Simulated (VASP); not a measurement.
# Sn3GeP (Cm) in VASP: single point with PBE

Aim: the single point of Sn3GeP with PBE.

Program: VASP 6.6.1. These are calculated values, not measurements. Logs are shortened: lines on timing, memory, paths and dates and some standing lists are left out, and cuts for length are marked.

### Step 1. The cell of the first run

It takes space group Cm (No. 8, monoclinic). Conventional cell: a = 6.524 Å, b = 8.470 Å, c = 5.147 Å, α = 90.00°, β = 91.04°, γ = 90.00°. Sn (site symmetry 1) has 1 P at 2.67 Å and 2 Ge at 2.85 to 3.35 Å and 3 Sn at 2.97 to 3.27 Å within 3.5 Å. Within 3.5 Å of Sn (site symmetry m) lie 1 P at 2.64 Å and 2 Sn at 2.97 Å and 1 Ge at 2.97 Å. Ge (site symmetry m) has 1 P at 2.36 Å and 3 Sn at 2.85 to 2.97 Å within 3.1 Å. Within 3.1 Å of P (site symmetry m) lie 1 Ge at 2.36 Å and 3 Sn at 2.64 to 2.67 Å.

The cell was generated, and may not be a known phase.

### Step 2. Single point, PBE

INCAR

```
PREC = Accurate ; ENCUT = 500
EDIFF = 1E-6 ; ISMEAR = 0
SIGMA = 0.1 ; LREAL = F
LASPH = T ; NELM = 120
ALGO = Normal ; ISIF = 2
LWAVE = F ; LCHARG = F
GGA = PE ; NBANDS = 38
GGA_COMPAT = F
```

KPOINTS

```
Automatic mesh
0
Gamma
  4 4 4
```

POSCAR

```
Sn3GeP
1.0
    3.2620021604     -4.2348334656      0.0000000000
    3.2620021604      4.2348334656      0.0000000000
   -0.0930174505      0.0000000000      5.1463192045
Sn Ge P
3 1 1
Direct
    0.3853318218      0.9074183808      0.3686224598
    0.7243761317      0.7243761317      0.9993208961
    0.9074183808      0.3853318218      0.3686224598
    0.3466958108      0.3466958108      0.6695458846
    0.1284328850      0.1284328850      0.0313012997
```

Potentials or basis: VASP PAW PBE potentials, release 64 (Sn_d, Ge_d, P).

The run is started by

```console
$ cat potpaw_PBE.64/Sn_d/POTCAR potpaw_PBE.64/Ge_d/POTCAR potpaw_PBE.64/P/POTCAR > POTCAR
$ mpirun -np 1 vasp_std > vasp.out
```

OUTCAR:

```text
PREC = Accurate
   ENCUT = 500
   EDIFF = 1E-6
   ISMEAR = 0
   LREAL = F
   LASPH = T
   NELM = 120
   ISIF = 2
   GGA = PE

 ion  position               nearest neighbor table
   1  0.385  0.907  0.369-   5 2.67   4 2.85   2 2.97   3 3.27   3 3.27
   2  0.724  0.724  0.999-   5 2.64   3 2.97   1 2.97   4 2.97
   3  0.907  0.385  0.369-   5 2.67   4 2.85   2 2.97   1 3.27   1 3.27
   4  0.347  0.347  0.670-   5 2.36   3 2.85   1 2.85   2 2.97
   5  0.128  0.128  0.031-   4 2.36   2 2.64   3 2.67   1 2.67

  LATTYP: Found a base centered monoclinic cell.
 ALAT       =     6.5240043208
 B/A-ratio  =     1.2982313491
 C/A-ratio  =     0.7889571354
 COS(beta)  =    -0.0180716074

  Lattice vectors:

 A1 = (   3.2620021604,  -4.2348334656,   0.0000000000)
 A2 = (   3.2620021604,   4.2348334656,   0.0000000000)
 A3 = (  -0.0930174505,   0.0000000000,   5.1463192045)

Analysis of symmetry for initial positions (statically):
=====================================================================
 Subroutine PRICEL returns:
 Original cell was already a primitive cell.

 Routine SETGRP: Setting up the symmetry group for a
 base centered monoclinic supercell.

 Subroutine GETGRP returns: Found  2 space group operations
 (whereof  2 operations were pure point group operations)
 out of a pool of  4 trial point group operations.

The static configuration has the point symmetry C_1h.

Analysis of symmetry for dynamics (positions and initial velocities):
=====================================================================
 Subroutine PRICEL returns:
 Original cell was already a primitive cell.

 Routine SETGRP: Setting up the symmetry group for a
 base centered monoclinic supercell.

 Subroutine GETGRP returns: Found  2 space group operations
 (whereof  2 operations were pure point group operations)
 out of a pool of  4 trial point group operations.

The dynamic configuration has the point symmetry C_1h.

 Subroutine INISYM returns: Found  2 space group operations
 (whereof  2 operations are pure point group operations),
 and found     1 'primitive' translations

----------------------------------------------------------------------------------------

                                     Primitive cell

  volume of cell :     142.1829

  direct lattice vectors                    reciprocal lattice vectors
     3.262002160 -4.234833466  0.000000000     0.153280095 -0.118068397  0.002770470
     3.262002160  4.234833466  0.000000000     0.153280095  0.118068397  0.002770470
    -0.093017451  0.000000000  5.146319205     0.000000000  0.000000000  0.194313637

  length of vectors
     5.345509571  5.345509571  5.147159761     0.193500929  0.193500929  0.194313637

  position of ions in fractional coordinates (direct lattice)
     0.385331822  0.907418381  0.368622460
     0.724376132  0.724376132  0.999320896
     0.907418381  0.385331822  0.368622460
     0.346695811  0.346695811  0.669545885
     0.128432885  0.128432885  0.031301300

  ion indices of the primitive-cell ions
   primitive index   ion index
                 1           1
                 2           2
                 3           3
                 4           4
                 5           5

----------------------------------------------------------------------------------------

 KPOINTS: Automatic mesh

Automatic generation of k-mesh.
 Grid dimensions read from file:
 generate k-points for:    4    4    4

 Generating k-lattice:

  Cartesian coordinates                     Fractional coordinates (reciprocal lattice)
     0.038320024 -0.029517099  0.000692618     0.250000000  0.000000000  0.000000000
     0.038320024  0.029517099  0.000692618     0.000000000  0.250000000  0.000000000
     0.000000000  0.000000000  0.048578409     0.000000000  0.000000000  0.250000000

  Length of vectors
     0.048375232  0.048375232  0.048578409

  Shift w.r.t. Gamma in fractional coordinates (k-lattice)
     0.000000000  0.000000000  0.000000000

 Subroutine IBZKPT returns following result:
 ===========================================

 Found     24 irreducible k-points:

 Following reciprocal coordinates:
            Coordinates               Weight
  0.000000  0.000000  0.000000      1.000000
  0.250000  0.000000  0.000000      4.000000
  0.500000  0.000000  0.000000      2.000000
  0.250000  0.250000  0.000000      2.000000
  0.500000  0.250000  0.000000      4.000000
 -0.250000  0.250000  0.000000      2.000000
[... 16 lines left out ...]
 -0.250000  0.250000  0.500000      2.000000
  0.500000  0.500000  0.500000      1.000000
   k-points           NKPTS =     24   k-points in BZ     NKDIM =     24   number of bands    NBANDS=     38
   number of dos      NEDOS =    301   number of ions     NIONS =      5
   total plane-waves  NPLWV =  64000
   dimension x,y,z NGX =    40 NGY =   40 NGZ =   40
   dimension x,y,z NGXF=    80 NGYF=   80 NGZF=   80
   ions per type =               3   1   1
   NGX,Y,Z   is equivalent  to a cutoff of  12.44, 12.44, 12.92 a.u.
   NGXF,Y,Z  is equivalent  to a cutoff of  24.88, 24.88, 25.84 a.u.
 SYSTEM =  unknown system
   PREC   = accura    normal or accurate (medium, high low for compatibility)
   ISTART =      0    job   : 0-new  1-cont  2-samecut
   ICHARG =      2    charge: 1-file 2-atom 10-const
   ISPIN  =      1    spin polarized calculation?
   LNONCOLLINEAR =      F non collinear calculations
   LSORBIT =      F    spin-orbit coupling
   LASPH  =      T    aspherical Exc in radial PAW
   ENCUT  =  500.0 eV  36.75 Ry    6.06 a.u.   9.75  9.75  9.38*2*pi/ulx,y,z
   NELM   =    120;   NELMIN=  2; NELMDL= -5     # of ELM steps
   EDIFF  = 0.1E-05   stopping-criterion for ELM
   LREAL  =      F    real-space projection
   EDIFFG = 0.1E-04   stopping-criterion for IOM
   NSW    =      0    number of steps for IOM
   IBRION =     -1    ionic relax: 0-MD 1-quasi-New 2-CG
   NFREE  =      0    steps in history (QN), initial steepest desc. (CG)
   ISIF   =      2    stress and relaxation
   ISYM   =      2    0-nonsym 1-usesym 2-fastsym
   POTIM  = 0.5000    time-step for ionic-motion
   TEBEG  =    0.0;   TEEND  =   0.0 temperature during run
   PSTRESS=    0.0 pullay stress
   NELECT =      61.0000    total number of electrons
   NUPDOWN=      -1.0000    fix difference up-down
   EMIN   =  10.00;   EMAX   =-10.00  energy-range for DOS
   EFERMI =   0.00;   METHOD = LEGACY
   ISMEAR =     0;   SIGMA  =   0.10  broadening in eV -4-tet -1-fermi 0-gaus
   EFERMI_NEDOS =   21; number of points for ismear=-14 and -15
   IALGO  =     38    algorithm
   IMIX   =      4    mixing-type and parameters
     AMIX     =   0.40;   BMIX     =  1.00
     AMIX_MAG =   1.60;   BMIX_MAG =  1.00
  volume/ion in A,a.u.               =      28.44       191.90
  Fermi-wavevector in a.u.,A,eV,Ry     =   1.234721  2.333285 20.742588  1.524537
  Thomas-Fermi vector in A             =   2.369400
   LORBIT       =      0    0 simple, 1 ext, 2 COOP (PROOUT), +10 PAW based schemes
   GGA     = PE    functional components
   LHFCALC =     F    Hartree Fock is set to
   AEXX    =    0.0000 exact exchange contribution
   IVDW    =     0    specifies the selected vdW correction
   LEPSILON=     F    determine dielectric tensor
   LRPA    =     F    only Hartree local field effects (RPA)
 non-spin polarized calculation
 Gauss-broadening in eV      SIGMA  =   0.10
  energy-cutoff  :      500.00
  volume of cell :      142.18
 maximum number of plane-waves:      3630
 NGX is ok and might be reduce to    40

 number of electron      60.9999986 magnetization

 Free energy of the ion-electron system (eV)
  ---------------------------------------------------
  ext. energy  EPLUGINS =         0.00000000
  ---------------------------------------------------
  free energy    TOTEN  =       -20.61210826 eV

  energy without entropy =      -20.59911274  energy(sigma->0) =      -20.60561050

 E-fermi :   5.6256     XC(G=0):  -9.4200

 val. band max:        5.5982508190   @ k =   0.5000   0.5000   0.5000
 cond. band min:       5.6435262523   @ k =  -0.2500   0.0000   0.2500
 fundamental gap:      0.0452754333
 Fermi energy:         5.6255525780

 k-point     1 :       0.0000    0.0000    0.0000
  band No.  band energies     occupation
      1     -19.0201      2.00000
      2     -19.0171      2.00000
      3     -19.0060      2.00000
      4     -18.9962      2.00000
      5     -18.9837      2.00000
      6     -15.9258      2.00000
[... 30 lines left out ...]
     37       9.4163      0.00000
     38       9.6286      0.00000

 k-point     2 :       0.2500    0.0000    0.0000
  band No.  band energies     occupation
      1     -19.0202      2.00000
      2     -19.0171      2.00000
      3     -19.0061      2.00000
      4     -18.9962      2.00000
      5     -18.9836      2.00000
      6     -15.9269      2.00000
[... 30 lines left out ...]
     37       9.0749      0.00000
     38       9.7217      0.00000

 k-point     3 :       0.5000    0.0000    0.0000
  band No.  band energies     occupation
      1     -19.0202      2.00000
      2     -19.0170      2.00000
      3     -19.0061      2.00000
      4     -18.9962      2.00000
      5     -18.9837      2.00000
      6     -15.9276      2.00000
[... 30 lines left out ...]
     37       9.6875      0.00000
     38      10.1957      0.00000

 k-point     4 :       0.2500    0.2500    0.0000
  band No.  band energies     occupation
      1     -19.0202      2.00000
      2     -19.0170      2.00000
      3     -19.0061      2.00000
      4     -18.9962      2.00000
      5     -18.9837      2.00000
      6     -15.9257      2.00000
[... 30 lines left out ...]
     37       9.6914      0.00000
     38      10.2765      0.00000
[... 703 lines left out ...]
      4     -18.9963      2.00000
      5     -18.9834      2.00000
      6     -15.9234      2.00000
[... 30 lines left out ...]
     37      10.0965      0.00000
     38      10.3060      0.00000

 k-point    23 :      -0.2500    0.2500    0.5000
  band No.  band energies     occupation
      1     -19.0202      2.00000
      2     -19.0168      2.00000
      3     -19.0062      2.00000
      4     -18.9963      2.00000
      5     -18.9834      2.00000
      6     -15.9241      2.00000
[... 30 lines left out ...]
     37      10.3987      0.00000
     38      10.8208      0.00000

 k-point    24 :       0.5000    0.5000    0.5000
  band No.  band energies     occupation
      1     -19.0203      2.00000
      2     -19.0168      2.00000
      3     -19.0063      2.00000
      4     -18.9963      2.00000
      5     -18.9834      2.00000
      6     -15.9254      2.00000
[... 30 lines left out ...]
     37      10.8028      0.00000
     38      10.8530      0.00000

------------------------ aborting loop because EDIFF is reached ----------------------------------------

  FORCE on cell =-STRESS in cart. coord.  units (eV):
  Direction    XX          YY          ZZ          XY          YZ          ZX
  --------------------------------------------------------------------------------------
  -------------------------------------------------------------------------------------
  Total       -0.3682587      0.4574375      0.5695976      0.0000000      0.0000000     -0.7718020
  in kB       -4.1496964      5.1546014      6.4184687      0.0000000      0.0000000     -8.6969941
  external PRESSURE =       2.4744579 kB  Pullay stress =       0.0000000 kB

 VOLUME and BASIS-vectors are now :
 -----------------------------------------------------------------------------
  energy-cutoff  :      500.00
  volume of cell :      142.18
      direct lattice vectors                 reciprocal lattice vectors
     3.262002160 -4.234833466  0.000000000     0.153280095 -0.118068397  0.002770470
     3.262002160  4.234833466  0.000000000     0.153280095  0.118068397  0.002770470
    -0.093017451  0.000000000  5.146319205     0.000000000  0.000000000  0.194313637

 POSITION                                       TOTAL-FORCE (eV/Angst)
 -----------------------------------------------------------------------------------
      4.18267      2.21095      1.89705         0.057121      0.184907      0.058929
      4.63288      0.00000      5.14282        -0.088223      0.000000     -0.218087
      4.18267     -2.21095      1.89705         0.057121     -0.184907      0.058929
      2.19957      0.00000      3.44570        -0.111898      0.000000     -0.087428
      0.83499      0.00000      0.16109         0.085879      0.000000      0.187657
 -----------------------------------------------------------------------------------
    total drift:                                0.000339     -0.000000      0.000314

  FREE ENERGIE OF THE ION-ELECTRON SYSTEM (eV)
  ---------------------------------------------------
  free  energy   TOTEN  =       -20.6121082622 eV

  energy  without entropy=      -20.5991127356  energy(sigma->0) =      -20.60561050
```

Wall time 2.3 min (1 thread of Intel Xeon 8481C, shared host); peak memory 0.3 GiB.

Results:

```yaml
Free_energy: -20.6121 eV
Pressure: 0.2 GPa
Largest_force: 0.235 eV/Å
Band_gap_on_the_k_mesh: zero (an odd number of electrons rules out a gap without spin polarisation)
```

Forces in eV/Å, atoms in the order of the input:
```
Sn   0.057  0.185  0.059
Sn  -0.088  0.000 -0.218
Sn   0.057 -0.185  0.059
Ge  -0.112  0.000 -0.087
P    0.086  0.000  0.188
```

Caveat: spin-orbit coupling is left out, which moves the levels of the heavy elements.

The gap in the log of VASP goes by the Fermi energy; the results here count the filled bands.